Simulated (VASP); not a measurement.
# Ag in VASP: a series of runs

Ag is run at these levels: PBEsol; tasks: single point.

All numbers are computed with VASP 6.6.1; they aren't measurements. Logs are shortened: lines on timing, memory, paths and dates and some standing lists are left out, and cuts for length are marked.

### Step 1. The cell of the first run

It takes space group I4/mmm (No. 139, tetragonal). The conventional cell has a = 2.875 Å, b = 2.875 Å, c = 4.373 Å, α = 90.00°, β = 90.00°, γ = 90.00°. Within 3.8 Å of Ag (site symmetry 4/mmm) lie 12 Ag at 2.87 to 2.99 Å.

### Step 2. Single point, PBEsol

The input, INCAR:

```
SYSTEM = Ag
  ALGO = Normal
  EDIFF = 1E-6
  ENCUT = 500
  GGA = PS
  GGA_COMPAT = .False.
  ISIF = 2
  ISMEAR = 0
  LASPH = .True.
  LCHARG = .False.
  LREAL = .False.
  LWAVE = .False.
  NBANDS = 12
  NELM = 120
  PREC = Accurate
  SIGMA = 0.1
```

The input, KPOINTS:

```
k-points
0
Gamma
  8 8 8
  0 0 0
```

The input, POSCAR:

```
Ag
1.0
   -1.4372596958      1.4372596958      2.1865809577
    1.4372596958     -1.4372596958      2.1865809577
    1.4372596958      1.4372596958     -2.1865809577
Ag
1
Direct
    0.0000000000      0.0000000000      0.0000000000
```

Potentials or basis: VASP PAW PBE potentials, release 64 (Ag).

Launch:

```sh
cat potpaw_PBE.64/Ag/POTCAR > POTCAR
mpirun -np 1 vasp_std > vasp.out
```

OUTCAR:

```text
SYSTEM = Ag
   EDIFF = 1E-6
   ENCUT = 500
   GGA = PS
   ISIF = 2
   ISMEAR = 0
   LASPH = .True.
   LREAL = .False.
   NELM = 120
   PREC = Accurate

 ion  position               nearest neighbor table
   1  0.000  0.000  0.000-

  LATTYP: Found a body centered tetragonal cell.
 ALAT       =     2.8745193916
 C/A-ratio  =     1.5213541186

  Lattice vectors:

 A1 = (  -1.4372596958,   1.4372596958,   2.1865809577)
 A2 = (   1.4372596958,  -1.4372596958,   2.1865809577)
 A3 = (   1.4372596958,   1.4372596958,  -2.1865809577)

Analysis of symmetry for initial positions (statically):
=====================================================================
 Subroutine PRICEL returns:
 Original cell was already a primitive cell.

 Routine SETGRP: Setting up the symmetry group for a
 body centered tetragonal supercell.

 Subroutine GETGRP returns: Found 16 space group operations
 (whereof 16 operations were pure point group operations)
 out of a pool of 16 trial point group operations.

The static configuration has the point symmetry D_4h.

Analysis of symmetry for dynamics (positions and initial velocities):
=====================================================================
 Subroutine PRICEL returns:
 Original cell was already a primitive cell.

 Routine SETGRP: Setting up the symmetry group for a
 body centered tetragonal supercell.

 Subroutine GETGRP returns: Found 16 space group operations
 (whereof 16 operations were pure point group operations)
 out of a pool of 16 trial point group operations.

The dynamic configuration has the point symmetry D_4h.

 Subroutine INISYM returns: Found 16 space group operations
 (whereof 16 operations are pure point group operations),
 and found     1 'primitive' translations

----------------------------------------------------------------------------------------

                                     Primitive cell

  volume of cell :      18.0674

  direct lattice vectors                    reciprocal lattice vectors
    -1.437259696  1.437259696  2.186580958     0.000000000  0.347884242  0.228667499
     1.437259696 -1.437259696  2.186580958     0.347884242  0.000000000  0.228667499
     1.437259696  1.437259696 -2.186580958     0.347884242  0.347884242  0.000000000

  length of vectors
     2.985392294  2.985392294  2.985392294     0.416307904  0.416307904  0.491982613

  position of ions in fractional coordinates (direct lattice)
     0.000000000  0.000000000  0.000000000

  ion indices of the primitive-cell ions
   primitive index   ion index
                 1           1

----------------------------------------------------------------------------------------

 KPOINTS: k-points

Automatic generation of k-mesh.
 Grid dimensions read from file:
 generate k-points for:    8    8    8

 Generating k-lattice:

  Cartesian coordinates                     Fractional coordinates (reciprocal lattice)
     0.000000000  0.043485530  0.028583437     0.125000000  0.000000000  0.000000000
     0.043485530  0.000000000  0.028583437     0.000000000  0.125000000  0.000000000
     0.043485530  0.043485530  0.000000000     0.000000000  0.000000000  0.125000000

  Length of vectors
     0.052038488  0.052038488  0.061497827

  Shift w.r.t. Gamma in fractional coordinates (k-lattice)
     0.000000000  0.000000000  0.000000000

 Subroutine IBZKPT returns following result:
 ===========================================

 Found     59 irreducible k-points:

 Following reciprocal coordinates:
            Coordinates               Weight
  0.000000  0.000000  0.000000      1.000000
  0.125000  0.000000  0.000000      8.000000
  0.250000  0.000000  0.000000      8.000000
  0.375000  0.000000  0.000000      8.000000
  0.500000  0.000000  0.000000      4.000000
  0.125000  0.125000  0.000000      8.000000
[... 16 lines left out ...]
  0.250000  0.125000  0.125000     16.000000
  0.375000  0.125000  0.125000      8.000000
 [... further k-points ...]
   k-points           NKPTS =     59   k-points in BZ     NKDIM =     59   number of bands    NBANDS=     12
   number of dos      NEDOS =    301   number of ions     NIONS =      1
   total plane-waves  NPLWV =  13824
   dimension x,y,z NGX =    24 NGY =   24 NGZ =   24
   dimension x,y,z NGXF=    48 NGYF=   48 NGZF=   48
   ions per type =               1
   NGX,Y,Z   is equivalent  to a cutoff of  13.36, 13.36, 13.36 a.u.
   NGXF,Y,Z  is equivalent  to a cutoff of  26.73, 26.73, 26.73 a.u.
 SYSTEM =  Ag
   PREC   = accura    normal or accurate (medium, high low for compatibility)
   ISTART =      0    job   : 0-new  1-cont  2-samecut
   ICHARG =      2    charge: 1-file 2-atom 10-const
   ISPIN  =      1    spin polarized calculation?
   LNONCOLLINEAR =      F non collinear calculations
   LSORBIT =      F    spin-orbit coupling
   LASPH  =      T    aspherical Exc in radial PAW
   ENCUT  =  500.0 eV  36.75 Ry    6.06 a.u.   5.44  5.44  5.44*2*pi/ulx,y,z
   NELM   =    120;   NELMIN=  2; NELMDL= -5     # of ELM steps
   EDIFF  = 0.1E-05   stopping-criterion for ELM
   LREAL  =      F    real-space projection
   EDIFFG = 0.1E-04   stopping-criterion for IOM
   NSW    =      0    number of steps for IOM
   IBRION =     -1    ionic relax: 0-MD 1-quasi-New 2-CG
   NFREE  =      0    steps in history (QN), initial steepest desc. (CG)
   ISIF   =      2    stress and relaxation
   ISYM   =      2    0-nonsym 1-usesym 2-fastsym
   POTIM  = 0.5000    time-step for ionic-motion
   TEBEG  =    0.0;   TEEND  =   0.0 temperature during run
   PSTRESS=    0.0 pullay stress
   NELECT =      11.0000    total number of electrons
   NUPDOWN=      -1.0000    fix difference up-down
   EMIN   =  10.00;   EMAX   =-10.00  energy-range for DOS
   EFERMI =   0.00;   METHOD = LEGACY
   ISMEAR =     0;   SIGMA  =   0.10  broadening in eV -4-tet -1-fermi 0-gaus
   EFERMI_NEDOS =   21; number of points for ismear=-14 and -15
   IALGO  =     38    algorithm
   IMIX   =      4    mixing-type and parameters
     AMIX     =   0.40;   BMIX     =  1.00
     AMIX_MAG =   1.60;   BMIX_MAG =  1.00
  volume/ion in A,a.u.               =      18.07       121.92
  Fermi-wavevector in a.u.,A,eV,Ry     =   1.387524  2.622039 26.194232  1.925222
  Thomas-Fermi vector in A             =   2.511737
   LORBIT       =      0    0 simple, 1 ext, 2 COOP (PROOUT), +10 PAW based schemes
   GGA     = PS    functional components
   LHFCALC =     F    Hartree Fock is set to
   AEXX    =    0.0000 exact exchange contribution
   IVDW    =     0    specifies the selected vdW correction
   LEPSILON=     F    determine dielectric tensor
   LRPA    =     F    only Hartree local field effects (RPA)
 non-spin polarized calculation
 Gauss-broadening in eV      SIGMA  =   0.10
  energy-cutoff  :      500.00
  volume of cell :       18.07
 maximum number of plane-waves:       473
 NGX is ok and might be reduce to    24
   NGX = 11   NGY = 11   NGZ = 11

 number of electron      11.0000000 magnetization

 Free energy of the ion-electron system (eV)
  ---------------------------------------------------
  ext. energy  EPLUGINS =         0.00000000
  ---------------------------------------------------
  free energy    TOTEN  =        -3.24299104 eV

  energy without entropy =       -3.24176215  energy(sigma->0) =       -3.24237660

 E-fermi :   7.3265     XC(G=0): -12.0685

 val. band max:        7.2213787931   @ k =  -0.3750  -0.3750   0.2500
 cond. band min:       7.4144793131   @ k =  -0.2500   0.3750   0.1250
 fundamental gap:      0.1931005200
 Fermi energy:         7.3264755429

 k-point     1 :       0.0000    0.0000    0.0000
  band No.  band energies     occupation
      1       0.0427      2.00000
      2       2.5911      2.00000
      3       3.0503      2.00000
      4       3.0503      2.00000
      5       3.5933      2.00000
      6       4.0389      2.00000
      7      23.3782      0.00000
      8      26.0281      0.00000
      9      26.7956      0.00000
     10      26.7956      0.00000
     11      31.1823      0.00000
     12      31.7873      0.00000

 k-point     2 :       0.1250    0.0000    0.0000
  band No.  band energies     occupation
      1       0.4944      2.00000
      2       2.6554      2.00000
      3       3.0061      2.00000
      4       3.1577      2.00000
      5       3.6041      2.00000
      6       3.9762      2.00000
      7      22.6382      0.00000
      8      24.2859      0.00000
      9      26.3598      0.00000
     10      26.8680      0.00000
     11      29.5686      0.00000
     12      31.4083      0.00000

 k-point     3 :       0.2500    0.0000    0.0000
  band No.  band energies     occupation
      1       1.3857      2.00000
      2       2.8746      2.00000
      3       3.1217      2.00000
      4       3.2663      2.00000
      5       3.8831      2.00000
      6       4.0038      2.00000
      7      18.1574      0.00000
      8      23.6631      0.00000
      9      26.1074      0.00000
     10      26.7093      0.00000
     11      28.5422      0.00000
     12      30.1994      0.00000
[... 286 lines left out ...]
 k-point    23 :       0.2500    0.1250    0.1250
  band No.  band energies     occupation
      1       2.1061      2.00000
      2       2.6396      2.00000
      3       2.9409      2.00000
      4       3.5525      2.00000
      5       4.3304      2.00000
      6       7.1248      1.99565
      7      14.5492      0.00000
      8      19.0506      0.00000
      9      21.7422      0.00000
     10      24.8791      0.00000
     11      28.3675      0.00000
     12      31.5152      0.00000

 k-point    24 :       0.3750    0.1250    0.1250
  band No.  band energies     occupation
      1       2.0426      2.00000
      2       2.5133      2.00000
      3       3.2665      2.00000
      4       3.3940      2.00000
      5       4.5483      2.00000
      6       9.6973      0.00000
      7      11.1456      0.00000
      8      19.8918      0.00000
      9      20.0486      0.00000
     10      24.2249      0.00000
     11      28.8455      0.00000
     12      34.8534      0.00000

 [... further k-points ...]

------------------------ aborting loop because EDIFF is reached ----------------------------------------

  FORCE on cell =-STRESS in cart. coord.  units (eV):
  Direction    XX          YY          ZZ          XY          YZ          ZX
  --------------------------------------------------------------------------------------
  -------------------------------------------------------------------------------------
  Total       -0.8062861     -0.8062861     -0.8410374      0.0000000      0.0000000      0.0000000
  in kB      -71.4996135    -71.4996135    -74.5812829      0.0000000      0.0000000      0.0000000
  external PRESSURE =     -72.5268367 kB  Pullay stress =       0.0000000 kB

 VOLUME and BASIS-vectors are now :
 -----------------------------------------------------------------------------
  energy-cutoff  :      500.00
  volume of cell :       18.07
      direct lattice vectors                 reciprocal lattice vectors
    -1.437259696  1.437259696  2.186580958     0.000000000  0.347884242  0.228667499
     1.437259696 -1.437259696  2.186580958     0.347884242  0.000000000  0.228667499
     1.437259696  1.437259696 -2.186580958     0.347884242  0.347884242  0.000000000

 POSITION                                       TOTAL-FORCE (eV/Angst)
 -----------------------------------------------------------------------------------
      0.00000      0.00000      0.00000        -0.000000     -0.000000      0.000000
 -----------------------------------------------------------------------------------
    total drift:                                0.000000      0.000000     -0.000000

  FREE ENERGIE OF THE ION-ELECTRON SYSTEM (eV)
  ---------------------------------------------------
  free  energy   TOTEN  =        -3.2429910422 eV

  energy  without entropy=       -3.2417621518  energy(sigma->0) =       -3.24237660
```

Run time: 9.4 s. Hardware: 1 thread of Intel Xeon 8259CL, shared host; peak memory 0.14 GiB.

What came out:

* Free energy: -3.2430 eV
* Pressure: -7.3 GPa

Levels at points of the mesh, in eV from the Fermi level:
| k point | band 4 | band 5 | band 6 | band 7 | band 8 | band 9 |
| --- | --- | --- | --- | --- | --- | --- |
| (0.00, 0.00, 0.00) | -4.28 | -3.73 | -3.29 | 16.05 | 18.70 | 19.47 |
| (0.50, 0.00, 0.00) | -2.86 | -2.69 | -0.16 | 3.43 | 14.71 | 17.07 |
| (0.50, 0.50, 0.00) | -2.75 | -2.42 | 2.14 | 7.00 | 10.06 | 10.07 |
| (0.50, 0.50, 0.50) | -2.61 | -2.61 | 0.99 | 5.28 | 11.31 | 11.31 |

Caveat: the k points lie up to 0.39 Å⁻¹ apart; the PAW data sets were made with another functional, which shifts forces and pressure a little.

### Step 3. Single point, PBEsol

This run uses another cell than the first one, of 16.62 Å³/atom, 0.920 times its volume.

The input, INCAR:

```
SYSTEM = Ag
PREC = Accurate
ENCUT = 500
EDIFF = 1E-6
ISMEAR = 0
SIGMA = 0.1
LREAL = .FALSE.
LASPH = .TRUE.
NELM = 120
ALGO = Normal
ISIF = 2
LWAVE = .FALSE.
LCHARG = .TRUE.
GGA = PS
LELF = .TRUE.
LVHAR = .TRUE.
NBANDS = 12
GGA_COMPAT = .FALSE.
```

The input, KPOINTS:

```
regular mesh
0
G
  9 9 9
  0 0 0
```

The input, POSCAR:

```
Ag
1.0
    1.4332219758      0.8274710935      2.3352082680
   -1.4332219758      0.8274710935      2.3352082680
    0.0000000000     -1.6549421870      2.3352082680
Ag
1
Direct
    0.0000000000      0.0000000000      0.0000000000
```

Potentials or basis: VASP PAW PBE potentials, release 64 (Ag).

Launch:

```sh
cat potpaw_PBE.64/Ag/POTCAR > POTCAR
mpirun -np 1 vasp_std > vasp.out
```

Run time: 19 s. Hardware: 1 thread of Intel Xeon 8259CL, shared host; peak memory 0.15 GiB.

It converged, with:

| Property | Result |
| --- | --- |
| Free energy | -3.3288 eV |
| Pressure | -0.1 GPa |

Stress tensor (GPa, compression positive):
```
-0.17  0.00  0.00
 0.00 -0.17  0.00
 0.00  0.00  0.12
```

Levels at points of the mesh, in eV from the Fermi level:
```tsv
k point	band 3	band 4	band 5	band 6	band 7	band 8	band 9	band 10
(0.00, 0.00, 0.00)	-5.15	-5.14	-4.05	-4.05	15.76	19.46	19.46	19.53
```

Caveat: the PAW data sets were made with another functional, which shifts forces and pressure a little.
